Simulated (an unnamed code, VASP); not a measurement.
Al: VASP beside the unnamed code

```xyz
12
Lattice="2.8635 0.0000 0.0000 0.0000 4.0496 0.0000 0.0000 0.0000 30.7493" Properties=species:S:1:pos:R:3 pbc="T T T"
Al    0.0000    0.0000    7.5000
Al    1.4318    2.0248    8.9318
Al    2.8635    0.0000   10.3635
Al    1.4318    2.0248   11.7953
Al    2.8635    0.0000   13.2270
Al    1.4318    2.0248   14.6588
Al    2.8635    0.0000   16.0905
Al    1.4318    2.0248   17.5223
Al    2.8635    0.0000   18.9540
Al    1.4318    2.0248   20.3858
Al    2.8635    0.0000   21.8175
Al    1.4318    2.0248   23.2493
```

Alike in both runs: task single point; functional PBE; k mesh 17 × 12 × 1; occupations gaussian, width 0.05 eV; no spin polarisation.

|  | VASP | unnamed code |
| --- | --- | --- |
| version | VASP 6.6.1 | unnamed code |
| potentials or method | VASP PAW PBE potentials, release 64 (Al) | scalar-relativistic, plane waves, PAW |
| plane-wave cutoff (eV) | 520 | 425 |
| valence electrons in the cell | 36 | 36 |

The unnamed code gave:

| Quantity | Value |
| --- | --- |
| rms of the force components (eV/Å) | 0.075 |

Problem. What did VASP give for the same quantities?

Solution. rms of the force components (eV/Å): 0.076.

Atom by atom the forces differ by 0.000 eV/Å (rms over components).

Time and hardware:

- unnamed code: 10 s of wall time on 4 threads of an Arm Neoverse V2, started by `dft run input.yaml --threads 4 --pin off --max-ram 12288MiB --backend cpu --events-out ev --progress --plain --runs-dir out`.

Each run was timed once on a host shared with other jobs, which can slow it. A time includes anything else that the run computed. The unnamed code was a development build. These times show the scale of the cost.
